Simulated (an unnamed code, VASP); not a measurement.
## Two plane-wave programs on TiTl2

```xyz
3
Lattice="0.0000 3.3979 3.3979 3.3979 0.0000 3.3979 3.3979 3.3979 0.0000" Properties=species:S:1:pos:R:3 pbc="T T T"
Ti    0.0000    0.0000    0.0000
Tl    5.0969    5.0969    5.0969
Tl    1.6990    1.6990    1.6990
```

Alike in both runs: task relaxation of cell and atoms; functional PBE; k mesh 12 × 12 × 12; occupations gaussian, width 0.1 eV; no spin polarisation.

|  | VASP | unnamed code |
| --- | --- | --- |
| version | VASP 6.6.1 | unnamed code |
| potentials or method | VASP PAW PBE potentials, release 64 (Ti_sv, Tl_d) | scalar-relativistic, plane waves, PAW |
| plane-wave cutoff (eV) | 600 | 420 |
| valence electrons in the cell | 38 | 38 |

```csv
,VASP,unnamed code,unnamed code less VASP
"gap on the k mesh at the Fermi level, each at its own relaxed structure (eV)",none,none,-
relaxed volume (Å³/atom),26.16,26.16,0.000
relaxed length of the cell vector where the two differ most in proportion (Å),4.805,4.805,0.0000
```

A gap of «none» marks a metal or a gap that the smearing closes.

Spin-orbit coupling is off throughout. Noted on VASP's run: the relaxation stopped at its first step, so nothing moved.

Time and hardware:

|  | VASP | unnamed code |
| --- | --- | --- |
| wall time | not given | 18 s |
| run on | 1 core | 1 thread |
| processor | Intel Xeon Platinum 8488C (Sapphire Rapids) | Intel Xeon Platinum 8259CL (Skylake/Cascade Lake) |
| launch command | `mpirun -np 1 vasp_std > vasp.out` | `dft run input.yaml --threads 1 --pin off --max-ram 2560MiB --backend cpu --events-out ev --progress --plain --runs-dir out` |

Each run was timed once on a shared host, so it is rough. The unnamed code's time covers its whole relaxation, of 2 steps. The unnamed code was a development build. These times show the scale of the cost.
